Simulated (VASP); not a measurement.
A run of VASP 6.6.1:

INCAR

```
SYSTEM = BN
PREC     = Accurate       ! precision mode
ENCUT    = 600            ! plane-wave cutoff, eV
EDIFF    = 1E-6           ! SCF threshold, eV
ISMEAR   = -1             ! smearing method
SIGMA    = 0.02           ! smearing width, eV
LREAL    = .FALSE.        ! projectors in reciprocal space
LASPH    = .TRUE.         ! aspherical terms in the spheres
NELM     = 100            ! most SCF steps
ALGO     = Normal         ! electronic algorithm
ISIF     = 3              ! what is computed and relaxed
LWAVE    = .FALSE.        ! write WAVECAR
LCHARG   = .FALSE.        ! write CHGCAR
GGA      = PE             ! functional
IVDW     = 13             ! dispersion correction
IBRION   = 2              ! ionic algorithm
NSW      = 80             ! ionic steps
EDIFFG   = -0.005         ! ionic threshold
```

Contents of KPOINTS:

```
Automatic mesh
0
G
  10 10 10
  0 0 0
```

POSCAR

```
BN
1.0
    1.2530674586      0.7234588345      3.2984486041
   -1.2530674586      0.7234588345      3.2984486041
    0.0000000000     -1.4469176690      3.2984486041
B N
1 1
Direct
    0.9996961690      0.9996961690      0.9996961690
    0.3327368310      0.3327368310      0.3327368310
```

Potentials or basis: VASP PAW PBE potentials, release 64 (B, N).

Command:

```console
$ cat potpaw_PBE.64/B/POTCAR potpaw_PBE.64/N/POTCAR > POTCAR
$ mpirun -np 1 vasp_std > vasp.out
```

Hardware: 1 thread of Intel(R) Xeon(R) 6975P-C (Granite Rapids) (shared host).

Question: Estimate the wall time of this run.

Answer: It took 77 s on 1 thread of Intel(R) Xeon(R) 6975P-C (Granite Rapids) (shared host), peak memory 0.17 GiB. Counts: scf iterations 54, k points 116, ion steps 10.
